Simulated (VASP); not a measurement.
# Ni (Fm-3m) in VASP: single point with PBEsol

Aim: the single point of Ni with PBEsol.

All numbers are computed with VASP 6.6.1; they aren't measurements. Logs are shortened: lines on timing, memory, paths and dates and some standing lists are left out, and cuts for length are marked.

## Step 1: The cell of the first run

Symmetry: Fm-3m, No. 225, cubic system. Conventional cell: a = 3.457 Å, b = 3.457 Å, c = 3.457 Å, α = 90.00°, β = 90.00°, γ = 90.00°. Ni (site symmetry m-3m) has 12 Ni at 2.44 Å within 3.2 Å.

## Step 2: Single point, PBEsol

File INCAR:

```
SYSTEM = Ni
PREC = Accurate
ENCUT = 520
EDIFF = 1E-6
ISMEAR = 0
SIGMA = 0.1
LREAL = .FALSE.
LASPH = .TRUE.
NELM = 60
ALGO = Fast
ISIF = 2
LWAVE = .FALSE.
LCHARG = .FALSE.
GGA = PS
NBANDS = 11
```

File KPOINTS:

```
Automatic mesh
0
G
  28 28 28
  0 0 0
```

File POSCAR:

```
Ni
1.0
    0.0000000000      1.7283902084      1.7283902084
    1.7283902084      0.0000000000      1.7283902084
    1.7283902084      1.7283902084      0.0000000000
Ni
1
Direct
    0.5000000000      0.5000000000      0.5000000000
```

Potentials or basis: VASP PAW PBE potentials, release 64 (Ni).

On the command line:

```bash
$ cat potpaw_PBE.64/Ni/POTCAR > POTCAR
$ mpirun -np 1 vasp_std > vasp.out
```

OUTCAR:

```text
SYSTEM = Ni
   PREC = Accurate
   ENCUT = 520
   EDIFF = 1E-6
   ISMEAR = 0
   LREAL = .FALSE.
   LASPH = .TRUE.
   NELM = 60
   ISIF = 2
   GGA = PS

 ion  position               nearest neighbor table
   1  0.500  0.500  0.500-

  LATTYP: Found a face centered cubic cell.
 ALAT       =     3.4567804168

  Lattice vectors:

 A1 = (   0.0000000000,   1.7283902084,   1.7283902084)
 A2 = (   1.7283902084,   0.0000000000,   1.7283902084)
 A3 = (   1.7283902084,   1.7283902084,   0.0000000000)

Analysis of symmetry for initial positions (statically):
=====================================================================
 Subroutine PRICEL returns:
 Original cell was already a primitive cell.

 Routine SETGRP: Setting up the symmetry group for a
 face centered cubic supercell.

 Subroutine GETGRP returns: Found 48 space group operations
 (whereof 48 operations were pure point group operations)
 out of a pool of 48 trial point group operations.

The static configuration has the point symmetry O_h .

Analysis of symmetry for dynamics (positions and initial velocities):
=====================================================================
 Subroutine PRICEL returns:
 Original cell was already a primitive cell.

 Routine SETGRP: Setting up the symmetry group for a
 face centered cubic supercell.

 Subroutine GETGRP returns: Found 48 space group operations
 (whereof 48 operations were pure point group operations)
 out of a pool of 48 trial point group operations.

The dynamic configuration has the point symmetry O_h .

 Subroutine INISYM returns: Found 48 space group operations
 (whereof 48 operations are pure point group operations),
 and found     1 'primitive' translations

----------------------------------------------------------------------------------------

                                     Primitive cell

  volume of cell :      10.3266

  direct lattice vectors                    reciprocal lattice vectors
     0.000000000  1.728390208  1.728390208    -0.289286527  0.289286527  0.289286527
     1.728390208  0.000000000  1.728390208     0.289286527 -0.289286527  0.289286527
     1.728390208  1.728390208  0.000000000     0.289286527  0.289286527 -0.289286527

  length of vectors
     2.444312874  2.444312874  2.444312874     0.501058962  0.501058962  0.501058962

  position of ions in fractional coordinates (direct lattice)
     0.500000000  0.500000000  0.500000000

  ion indices of the primitive-cell ions
   primitive index   ion index
                 1           1

----------------------------------------------------------------------------------------

 KPOINTS: Automatic mesh

Automatic generation of k-mesh.
 Grid dimensions read from file:
 generate k-points for:   28   28   28

 Generating k-lattice:

  Cartesian coordinates                     Fractional coordinates (reciprocal lattice)
    -0.010331662  0.010331662  0.010331662     0.035714286  0.000000000  0.000000000
     0.010331662 -0.010331662  0.010331662     0.000000000  0.035714286  0.000000000
     0.010331662  0.010331662 -0.010331662     0.000000000  0.000000000  0.035714286

  Length of vectors
     0.017894963  0.017894963  0.017894963

  Shift w.r.t. Gamma in fractional coordinates (k-lattice)
     0.000000000  0.000000000  0.000000000

 Subroutine IBZKPT returns following result:
 ===========================================

 Found    624 irreducible k-points:

 Following reciprocal coordinates:
            Coordinates               Weight
  0.000000  0.000000  0.000000      1.000000
  0.035714  0.000000  0.000000      8.000000
  0.071429  0.000000  0.000000      8.000000
  0.107143  0.000000  0.000000      8.000000
  0.142857  0.000000  0.000000      8.000000
  0.178571  0.000000  0.000000      8.000000
[... 16 lines left out ...]
  0.285714  0.035714  0.000000     24.000000
  0.321429  0.035714  0.000000     24.000000
 [... further k-points ...]
   k-points           NKPTS =    624   k-points in BZ     NKDIM =    624   number of bands    NBANDS=     11
   number of dos      NEDOS =    301   number of ions     NIONS =      1
   total plane-waves  NPLWV =   5832
   dimension x,y,z NGX =    18 NGY =   18 NGZ =   18
   dimension x,y,z NGXF=    36 NGYF=   36 NGZF=   36
   ions per type =               1
   NGX,Y,Z   is equivalent  to a cutoff of  12.24, 12.24, 12.24 a.u.
   NGXF,Y,Z  is equivalent  to a cutoff of  24.48, 24.48, 24.48 a.u.
 SYSTEM =  Ni
   PREC   = accura    normal or accurate (medium, high low for compatibility)
   ISTART =      0    job   : 0-new  1-cont  2-samecut
   ICHARG =      2    charge: 1-file 2-atom 10-const
   ISPIN  =      1    spin polarized calculation?
   LNONCOLLINEAR =      F non collinear calculations
   LSORBIT =      F    spin-orbit coupling
   LASPH  =      T    aspherical Exc in radial PAW
   ENCUT  =  520.0 eV  38.22 Ry    6.18 a.u.   4.54  4.54  4.54*2*pi/ulx,y,z
   NELM   =     60;   NELMIN=  2; NELMDL= -5     # of ELM steps
   EDIFF  = 0.1E-05   stopping-criterion for ELM
   LREAL  =      F    real-space projection
   EDIFFG = 0.1E-04   stopping-criterion for IOM
   NSW    =      0    number of steps for IOM
   IBRION =     -1    ionic relax: 0-MD 1-quasi-New 2-CG
   NFREE  =      0    steps in history (QN), initial steepest desc. (CG)
   ISIF   =      2    stress and relaxation
   ISYM   =      2    0-nonsym 1-usesym 2-fastsym
   POTIM  = 0.5000    time-step for ionic-motion
   TEBEG  =    0.0;   TEEND  =   0.0 temperature during run
   PSTRESS=    0.0 pullay stress
   NELECT =      10.0000    total number of electrons
   NUPDOWN=      -1.0000    fix difference up-down
   EMIN   =  10.00;   EMAX   =-10.00  energy-range for DOS
   EFERMI =   0.00;   METHOD = LEGACY
   ISMEAR =     0;   SIGMA  =   0.10  broadening in eV -4-tet -1-fermi 0-gaus
   EFERMI_NEDOS =   21; number of points for ismear=-14 and -15
   IALGO  =     68    algorithm
   IMIX   =      4    mixing-type and parameters
     AMIX     =   0.40;   BMIX     =  1.00
     AMIX_MAG =   1.60;   BMIX_MAG =  1.00
  volume/ion in A,a.u.               =      10.33        69.69
  Fermi-wavevector in a.u.,A,eV,Ry     =   1.619657  3.060708 35.692008  2.623289
  Thomas-Fermi vector in A             =   2.713722
   LORBIT       =      0    0 simple, 1 ext, 2 COOP (PROOUT), +10 PAW based schemes
   GGA     = PS    functional components
   LHFCALC =     F    Hartree Fock is set to
   AEXX    =    0.0000 exact exchange contribution
   IVDW    =     0    specifies the selected vdW correction
   LEPSILON=     F    determine dielectric tensor
   LRPA    =     F    only Hartree local field effects (RPA)
 non-spin polarized calculation
 RMM-DIIS sequential band-by-band and
 Gauss-broadening in eV      SIGMA  =   0.10
  energy-cutoff  :      520.00
  volume of cell :       10.33
 maximum number of plane-waves:       291
   NGX =  9   NGY =  9   NGZ =  9

 number of electron      10.0000000 magnetization

 number of electron       9.9999992 magnetization

 Free energy of the ion-electron system (eV)
  ---------------------------------------------------
  ext. energy  EPLUGINS =         0.00000000
  ---------------------------------------------------
  free energy    TOTEN  =        -6.09317609 eV

  energy without entropy =       -6.07462510  energy(sigma->0) =       -6.08390060

 E-fermi :   9.7610     XC(G=0): -13.7470

 val. band max:        9.7602261417   @ k =  -0.4643   0.2143   0.0357
 cond. band min:       9.7611092306   @ k =   0.5000   0.1786   0.0357
 fundamental gap:      0.0008830888
 Fermi energy:         9.7610295666

 k-point     1 :       0.0000    0.0000    0.0000
  band No.  band energies     occupation
      1       0.5097      2.00000
      2       7.7568      2.00000
      3       7.7568      2.00000
      4       7.7568      2.00000
      5       8.9656      2.00000
      6       8.9656      2.00000
      7      34.0286      0.00000
      8      38.3336      0.00000
      9      38.3336      0.00000
     10      38.3336      0.00000
     11      41.5017      0.00000

 k-point     2 :       0.0357    0.0000    0.0000
  band No.  band energies     occupation
      1       0.5618      2.00000
      2       7.7415      2.00000
      3       7.7694      2.00000
      4       7.7694      2.00000
      5       8.9598      2.00000
      6       8.9598      2.00000
      7      33.9138      0.00000
      8      37.4831      0.00000
      9      38.2129      0.00000
     10      38.2129      0.00000
     11      41.6828      0.00000

 k-point     3 :       0.0714    0.0000    0.0000
  band No.  band energies     occupation
      1       0.7172      2.00000
      2       7.6973      2.00000
      3       7.8053      2.00000
      4       7.8053      2.00000
      5       8.9446      2.00000
      6       8.9446      2.00000
      7      33.4041      0.00000
      8      36.1848      0.00000
      9      37.9173      0.00000
     10      37.9173      0.00000
     11      42.1490      0.00000

 k-point     4 :       0.1071    0.0000    0.0000
  band No.  band energies     occupation
      1       0.9730      2.00000
      2       7.6293      2.00000
      3       7.8583      2.00000
      4       7.8583      2.00000
      5       8.9260      2.00000
      6       8.9260      2.00000
      7      32.1851      0.00000
      8      35.4161      0.00000
      9      37.5534      0.00000
     10      37.5534      0.00000
     11      42.5229      0.00000
[... 239 lines left out ...]
 k-point    22 :       0.2500    0.0357    0.0000
  band No.  band energies     occupation
      1       2.6845      2.00000
      2       7.3282      2.00000
      3       7.9886      2.00000
      4       8.0048      2.00000
      5       8.9478      2.00000
      6       9.1235      2.00000
      7      25.5899      0.00000
      8      33.9849      0.00000
      9      35.1212      0.00000
     10      37.9496      0.00000
     11      40.4571      0.00000

 k-point    23 :       0.2857    0.0357    0.0000
  band No.  band energies     occupation
      1       3.2619      2.00000
      2       7.3263      2.00000
      3       7.9503      2.00000
      4       7.9789      2.00000
      5       9.0750      2.00000
      6       9.2341      2.00000
      7      23.8064      0.00000
      8      33.6589      0.00000
      9      34.8797      0.00000
     10      37.6051      0.00000
     11      39.9792      0.00000

 k-point    24 :       0.3214    0.0357    0.0000
  band No.  band energies     occupation
      1       3.8240      2.00000
      2       7.4157      2.00000
      3       7.8943      2.00000
      4       7.9341      2.00000
      5       9.2318      2.00000
      6       9.3609      2.00000
      7      22.0987      0.00000
      8      33.3300      0.00000
      9      34.7048      0.00000
     10      37.1945      0.00000
     11      39.5041      0.00000

 [... further k-points ...]

------------------------ aborting loop because EDIFF is reached ----------------------------------------

  FORCE on cell =-STRESS in cart. coord.  units (eV):
  Direction    XX          YY          ZZ          XY          YZ          ZX
  --------------------------------------------------------------------------------------
  -------------------------------------------------------------------------------------
  Total        0.0294924      0.0294924      0.0294924     -0.0000000     -0.0000000     -0.0000000
  in kB        4.5757888      4.5757888      4.5757888     -0.0000000     -0.0000000     -0.0000000
  external PRESSURE =       4.5757888 kB  Pullay stress =       0.0000000 kB

 VOLUME and BASIS-vectors are now :
 -----------------------------------------------------------------------------
  energy-cutoff  :      520.00
  volume of cell :       10.33
      direct lattice vectors                 reciprocal lattice vectors
     0.000000000  1.728390208  1.728390208    -0.289286527  0.289286527  0.289286527
     1.728390208  0.000000000  1.728390208     0.289286527 -0.289286527  0.289286527
     1.728390208  1.728390208  0.000000000     0.289286527  0.289286527 -0.289286527

 POSITION                                       TOTAL-FORCE (eV/Angst)
 -----------------------------------------------------------------------------------
      1.72839      1.72839      1.72839        -0.000000      0.000000      0.000000
 -----------------------------------------------------------------------------------
    total drift:                               -0.000000     -0.000000     -0.000000

  FREE ENERGIE OF THE ION-ELECTRON SYSTEM (eV)
  ---------------------------------------------------
  free  energy   TOTEN  =        -6.0931760914 eV

  energy  without entropy=       -6.0746251028  energy(sigma->0) =       -6.08390060
```

It took 44 s on 1 thread of Intel Xeon Platinum 8488C (Sapphire Rapids), shared host; peak memory 0.18 GiB.

Results:

- Free energy: -6.0932 eV
- Pressure: 0.5 GPa
- Band gap on the k mesh: zero (band 5 reaches 9.95 eV, above the bottom of band 6 at 8.91 eV)

Caveat: the PAW data sets were made with another functional, which shifts forces and pressure a little; the run has no spin polarisation. Spin polarisation is off, so any magnetic state and its effect on volume and gap are missing.
